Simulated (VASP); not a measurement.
A run of VASP 6.6.1 is set up as follows.

Contents of INCAR:

```
SYSTEM = Pt
PREC = Accurate
ENCUT = 400
EDIFF = 1E-6
ISMEAR = 1
SIGMA = 0.1
LREAL = .FALSE.
LASPH = .TRUE.
NELM = 120
ALGO = Normal
ISIF = 2
LWAVE = .FALSE.
LCHARG = .FALSE.
GGA = PS
NBANDS = 127
GGA_COMPAT = .FALSE.
```

Contents of KPOINTS:

```
regular mesh
0
G
  8 3 3
  0 0 0
```

Contents of POSCAR:

```
Pt
1.0
    2.7703949667      0.0000000000      0.0000000000
    0.0000000000      8.3111848000      0.0000000000
    0.0000000000      0.0000000000     15.2029885495
Pt
22
Direct
    0.0000000000      0.0085411031      0.0174739032
    0.5000000000      0.2958814155      0.0459823555
    0.0000000000      0.5627234121      0.1023514934
    0.5000000000      0.8327649120      0.1395128495
    0.0000000000      0.1152037268      0.1824221783
    0.5000000000      0.3861964133      0.2276573534
    0.0000000000      0.6666666667      0.2702145196
    0.5000000000      0.9471369201      0.3127716857
    0.0000000000      0.2181296066      0.3580068609
    0.5000000000      0.5005684213      0.4009161897
    0.0000000000      0.7706099213      0.4380775458
    0.5000000000      0.0374519179      0.4944466837
    0.0000000000      0.3247922302      0.5229551360
    0.0000000000      0.7976342786      0.6028190856
    0.5000000000      0.5122602560      0.6388720164
    0.0000000000      0.2263860407      0.6845940620
    0.5000000000      0.9545097360      0.7245248654
    0.0000000000      0.6666666667      0.7702145196
    0.5000000000      0.3788235974      0.8159041738
    0.0000000000      0.1069472926      0.8558349772
    0.5000000000      0.8210730774      0.9015570227
    0.0000000000      0.5356990547      0.9376099536
```

Potentials or basis: VASP PAW PBE potentials, release 64 (Pt).

Command:

```sh
$ cat potpaw_PBE.64/Pt/POTCAR > POTCAR
$ mpirun -np 1 vasp_std > vasp.out
```

Problem. What does it give for the largest force?

Solution. 0.014 eV/Å.

Problem. Estimate the band gap on the k mesh.

Solution. Zero (bands 110 and 111 overlap by 1.13 eV).

Problem. What does it give for the pressure?

Solution. -5.1 GPa.

Forces on the atoms (eV/Å):
```
Pt   0.000  0.003  0.006
Pt   0.000 -0.002  0.005
Pt   0.000 -0.001  0.006
Pt   0.000  0.002 -0.002
Pt   0.000 -0.007 -0.006
Pt   0.000 -0.001 -0.004
Pt   0.000  0.000  0.000
Pt   0.000  0.001  0.004
Pt   0.000  0.007  0.006
Pt   0.000 -0.002  0.002
Pt   0.000  0.001 -0.006
Pt   0.000  0.002 -0.005
Pt   0.000 -0.003 -0.006
Pt   0.000  0.002  0.010
Pt   0.000 -0.006  0.007
Pt   0.000  0.008  0.003
Pt   0.000 -0.010 -0.010
Pt   0.000  0.000  0.000
Pt   0.000  0.010  0.010
Pt   0.000 -0.008 -0.003
Pt   0.000  0.006 -0.007
Pt   0.000 -0.002 -0.010
```

Caveat: the PAW data sets were made with another functional, which shifts forces and pressure a little; spin-orbit coupling is left out, which moves the levels of the heavy elements.

The PBEsol single point behind this (22 atoms in its input) took 50 min of wall time on one MPI rank of AMD EPYC 7R13. The host was shared with other jobs.
